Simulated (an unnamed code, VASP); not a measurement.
**One calculation of CsRe3, two programs**

```
Cs Re
1.0
    -2.15086    2.15086    4.80451
     2.15086   -2.15086    4.80451
     2.15086    2.15086   -4.80451
Cs Re
1 3
Direct
  0.00000 0.00000 0.00000
  0.50000 0.50000 0.00000
  0.25000 0.75000 0.50000
  0.75000 0.25000 0.50000
```

Alike in both runs: task single point; functional PBE; k mesh 6 × 6 × 6; occupations gaussian, width 0.1 eV; no spin polarisation.

|  | VASP | unnamed code |
| --- | --- | --- |
| version | VASP 6.6.1 | unnamed code |
| potentials or method | VASP PAW PBE potentials, release 64 (Cs_sv, Re) | scalar-relativistic, plane waves, PAW |
| plane-wave cutoff (eV) | 520 | 420 |
| valence electrons in the cell | 30 | 54 |

The unnamed code gave:

| Quantity | Value |
| --- | --- |
| gap on the k mesh at the Fermi level (eV) | none |
| pressure (GPa) | -21.2 |
| traceless stress, the component that is largest in VASP (GPa) | -1.43 |

Question: Which values does VASP return?

Answer: gap on the k mesh at the Fermi level (eV): none; pressure (GPa): -20.5; traceless stress, the component that is largest in VASP (GPa): -1.39.

A gap of «none» marks a metal or a gap that the smearing closes. With one functional, cell and mesh, what is left measures potentials, basis and numerics. VASP's potentials hold 30 valence electrons a cell and the unnamed code's 54, so a difference there can come from the potentials and not from the codes.

Spin-orbit coupling is off throughout.

Run times:

- unnamed code: 3.7 s of wall time on 1 thread of an Intel Xeon 6975P-C (Granite Rapids), started by `dft run input.yaml --threads 1 --pin off --max-ram 2560MiB --backend cpu --events-out ev --progress --plain --runs-dir out`.

Each run was timed once on a shared host, so it is rough. A run may also have computed things that aren't shown. The unnamed code was a development build.
